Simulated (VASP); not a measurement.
# MnHg (Pm-3m) in VASP: single point with LDA

Aim: the single point of MnHg with LDA.

Program: VASP 6.6.1. These are calculated values, not measurements. Logs are shortened: lines on timing, memory, paths and dates and some standing lists are left out, and cuts for length are marked.

**1. The cell of the first run**

The structure is cubic, space group Pm-3m (No. 221). Conventional cell: a = 3.315 Å, b = 3.315 Å, c = 3.315 Å, α = 90.00°, β = 90.00°, γ = 90.00°. Mn (site symmetry m-3m) has 8 Hg at 2.87 Å and 6 Mn at 3.31 to 3.32 Å within 3.8 Å. Hg (site symmetry m-3m) has 8 Mn at 2.87 Å and 6 Hg at 3.31 Å within 3.8 Å.

**2. Single point, LDA, collinear spin, ferromagnetic start**

Input file INCAR:

```
SYSTEM = MnHg
PREC = Accurate
ENCUT = 500
EDIFF = 1E-6
ISMEAR = -1
SIGMA = 0.1
LREAL = .False.
LASPH = .True.
NELM = 200
ALGO = Normal
ISIF = 2
LWAVE = .False.
LCHARG = .False.
ISPIN = 2
MAGMOM = 4 0
LORBIT = 11
LMAXMIX = 4
GGA = CA
NBANDS = 24
GGA_COMPAT = .False.
```

Input file KPOINTS:

```
regular mesh
0
Gamma
  9 9 9
  0 0 0
```

Input file POSCAR:

```
MnHg
1.0
    3.3150000000      0.0000000000      0.0000000000
    0.0000000000      3.3150000000      0.0000000000
    0.0000000000      0.0000000000      3.3150000000
Mn Hg
1 1
Direct
    0.5000000000      0.5000000000      0.5000000000
    0.0000000000      0.0000000000      0.0000000000
```

Potentials or basis: VASP PAW LDA potentials, release 64 (Mn_pv, Hg).

Launch:

```sh
cat potpaw_LDA.64/Mn_pv/POTCAR potpaw_LDA.64/Hg/POTCAR > POTCAR
mpirun -np 1 vasp_std > vasp.out
```

OUTCAR:

```text
SYSTEM = MnHg
   PREC = Accurate
   ENCUT = 500
   EDIFF = 1E-6
   ISMEAR = -1
   LREAL = .False.
   LASPH = .True.
   NELM = 200
   ISIF = 2
   ISPIN = 2
   LORBIT = 11
   GGA = CA

 ion  position               nearest neighbor table
   1  0.500  0.500  0.500-   2 2.87   2 2.87   2 2.87   2 2.87   2 2.87   2 2.87   2 2.87   2 2.87

   2  0.000  0.000  0.000-   1 2.87   1 2.87   1 2.87   1 2.87   1 2.87   1 2.87   1 2.87   1 2.87

  LATTYP: Found a simple cubic cell.
 ALAT       =     3.3150000000

  Lattice vectors:

 A1 = (   3.3150000000,   0.0000000000,   0.0000000000)
 A2 = (   0.0000000000,   3.3150000000,   0.0000000000)
 A3 = (   0.0000000000,   0.0000000000,   3.3150000000)

Analysis of symmetry for initial positions (statically):
=====================================================================
 Subroutine PRICEL returns:
 Original cell was already a primitive cell.

 Routine SETGRP: Setting up the symmetry group for a
 simple cubic supercell.

 Subroutine GETGRP returns: Found 48 space group operations
 (whereof 48 operations were pure point group operations)
 out of a pool of 48 trial point group operations.

The static configuration has the point symmetry O_h .

Analysis of symmetry for dynamics (positions and initial velocities):
=====================================================================
 Subroutine PRICEL returns:
 Original cell was already a primitive cell.

 Routine SETGRP: Setting up the symmetry group for a
 simple cubic supercell.

 Subroutine GETGRP returns: Found 48 space group operations
 (whereof 48 operations were pure point group operations)
 out of a pool of 48 trial point group operations.

The dynamic configuration has the point symmetry O_h .

Analysis of structural, dynamic, and magnetic symmetry:
=====================================================================
 Subroutine PRICEL returns:
 Original cell was already a primitive cell.

 Routine SETGRP: Setting up the symmetry group for a
 simple cubic supercell.

 Subroutine GETGRP returns: Found 48 space group operations
 (whereof 48 operations were pure point group operations)
 out of a pool of 48 trial point group operations.

The overall configuration has the point symmetry O_h .

 Subroutine INISYM returns: Found 48 space group operations
 (whereof 48 operations are pure point group operations),
 and found     1 'primitive' translations

[... 114 lines left out ...]
     AMIX_MAG =   1.60;   BMIX_MAG =  1.00
  volume/ion in A,a.u.               =      18.21       122.92
  Fermi-wavevector in a.u.,A,eV,Ry     =   1.444014  2.728790 28.370534  2.085175
  Thomas-Fermi vector in A             =   2.562356
   LORBIT       =     11    0 simple, 1 ext, 2 COOP (PROOUT), +10 PAW based schemes
   GGA     = CA    functional components
   LHFCALC =     F    Hartree Fock is set to
   AEXX    =    0.0000 exact exchange contribution
   IVDW    =     0    specifies the selected vdW correction
   LEPSILON=     F    determine dielectric tensor
   LRPA    =     F    only Hartree local field effects (RPA)
 spin polarized calculation
  energy-cutoff  :      500.00
  volume of cell :       36.43
 maximum number of plane-waves:       940
   NGX = 13   NGY = 13   NGZ = 13

 number of electron      24.9999960 magnetization       3.7156026

 Free energy of the ion-electron system (eV)
  ---------------------------------------------------
  ext. energy  EPLUGINS =         0.00000000
  ---------------------------------------------------
  free energy    TOTEN  =        -9.91657744 eV

  energy without entropy =       -9.85527796  energy(sigma->0) =       -9.88592770

 E-fermi :   5.1424     XC(G=0): -11.9936

 val. band max:        5.1299331148   @ k =   0.3333   0.2222   0.0000
 cond. band min:       5.1427174394   @ k =   0.3333   0.1111   0.0000
 fundamental gap:      0.0127843247
 Fermi energy:         5.1424390022

 spin component 1

 k-point     1 :       0.0000    0.0000    0.0000
  band No.  band energies     occupation
      1     -44.1287      1.00000
      2     -44.1287      1.00000
      3     -44.1287      1.00000
      4      -4.3910      1.00000
      5      -2.9979      1.00000
      6      -2.9979      1.00000
[... 637 lines left out ...]
     23      23.0274      0.00000
     24      25.2455      0.00000

 [... further k-points ...]

 spin component 2

 k-point     1 :       0.0000    0.0000    0.0000
  band No.  band energies     occupation
      1     -40.6089      1.00000
      2     -40.6089      1.00000
      3     -40.6089      1.00000
      4      -4.1178      1.00000
      5      -2.9540      1.00000
      6      -2.9540      1.00000
[... 637 lines left out ...]
     23      23.6044      0.00000
     24      25.8147      0.00000

 [... further k-points ...]

------------------------ aborting loop because EDIFF is reached ----------------------------------------

  FORCE on cell =-STRESS in cart. coord.  units (eV):
  Direction    XX          YY          ZZ          XY          YZ          ZX
  --------------------------------------------------------------------------------------
  -------------------------------------------------------------------------------------
  Total       -2.2517592     -2.2517592     -2.2517592     -0.0000000      0.0000000     -0.0000000
  in kB      -99.0334569    -99.0334569    -99.0334569     -0.0000000      0.0000000     -0.0000000
  external PRESSURE =     -99.0334569 kB  Pullay stress =       0.0000000 kB

 VOLUME and BASIS-vectors are now :
 -----------------------------------------------------------------------------
  energy-cutoff  :      500.00
  volume of cell :       36.43
      direct lattice vectors                 reciprocal lattice vectors
     3.315000000  0.000000000  0.000000000     0.301659125  0.000000000  0.000000000
     0.000000000  3.315000000  0.000000000     0.000000000  0.301659125  0.000000000
     0.000000000  0.000000000  3.315000000     0.000000000  0.000000000  0.301659125

 POSITION                                       TOTAL-FORCE (eV/Angst)
 -----------------------------------------------------------------------------------
      1.65750      1.65750      1.65750         0.000000      0.000000      0.000000
      0.00000      0.00000      0.00000         0.000000      0.000000      0.000000
 -----------------------------------------------------------------------------------
    total drift:                                0.000000      0.000000     -0.000000

  FREE ENERGIE OF THE ION-ELECTRON SYSTEM (eV)
  ---------------------------------------------------
  free  energy   TOTEN  =        -9.9165774426 eV

  energy  without entropy=       -9.8552779608  energy(sigma->0) =       -9.88592770

 total charge

# of ion       s       p       d       tot
------------------------------------------
    1        0.250   6.167   5.018  11.435
    2        0.815   0.507   9.255  10.577
--------------------------------------------------
tot          1.066   6.674  14.273  22.013

 magnetization (x)

# of ion       s       p       d       tot
------------------------------------------
    1        0.018   0.008   3.582   3.608
    2       -0.040  -0.046   0.042  -0.045
--------------------------------------------------
tot         -0.022  -0.038   3.623   3.564
```

OSZICAR:

```text
N       E                     dE             d eps       ncg     rms          rms(c)
DAV:   1     0.230287028017E+03    0.23029E+03   -0.13474E+04  3400   0.114E+03
DAV:   2    -0.296059521171E+01   -0.23325E+03   -0.22146E+03  3440   0.337E+02
DAV:   3    -0.105380268038E+02   -0.75774E+01   -0.75513E+01  4032   0.685E+01
DAV:   4    -0.105939364102E+02   -0.55910E-01   -0.55907E-01  3664   0.557E+00
DAV:   5    -0.105947709567E+02   -0.83455E-03   -0.83452E-03  4184   0.623E-01    0.101E+01
DAV:   6    -0.102473876242E+02    0.34738E+00   -0.84109E+00  3856   0.204E+01    0.802E+00
DAV:   7    -0.994240434185E+01    0.30498E+00   -0.28675E+00  3992   0.137E+01    0.487E+00
DAV:   8    -0.992187741472E+01    0.20527E-01   -0.74797E-02  3592   0.181E+00    0.255E+00
DAV:   9    -0.991704919452E+01    0.48282E-02   -0.17156E-02  4144   0.840E-01    0.950E-01
DAV:  10    -0.991654923646E+01    0.49996E-03   -0.17730E-03  3568   0.415E-01    0.797E-02
DAV:  11    -0.991657524357E+01   -0.26007E-04   -0.66168E-05  3936   0.805E-02    0.345E-02
DAV:  12    -0.991657646526E+01   -0.12217E-05   -0.94903E-06  3768   0.237E-02    0.142E-02
DAV:  13    -0.991657744264E+01   -0.97738E-06   -0.26061E-06  3256   0.120E-02
   1 F= -.99165774E+01 E0= -.98859277E+01  d E =-.612995E-01  mag=     3.7160
```

Wall time 32 s (1 thread of Intel Xeon (Emerald Rapids), shared host); peak memory 0.17 GiB.

What came out:

- Free energy: -9.9166 eV
- Pressure: -9.9 GPa
- Net moment: 3.72 μB per cell
- Site moments: Mn +3.61; Hg -0.04 μB
- Valence electrons inside the program's atomic spheres: Mn 11.44; Hg 10.58

Levels at points of the mesh, in eV from the Fermi level:
Spin up:
```
           k point  band 11  band 12  band 13  band 14  band 15  band 16  band 17  band 18
(0.00, 0.00, 0.00)    -2.46    -1.63    -1.63    -1.63     4.99     4.99     4.99     8.77
```
Spin down:
| k point | band 8 | band 9 | band 10 | band 11 | band 12 | band 13 | band 14 | band 15 |
| --- | --- | --- | --- | --- | --- | --- | --- | --- |
| (0.00, 0.00, 0.00) | -6.93 | -6.93 | 0.20 | 0.20 | 1.41 | 1.41 | 1.41 | 5.39 |

Caveat: the cell stands under tension; spin-orbit coupling is left out, which moves the levels of the heavy elements.
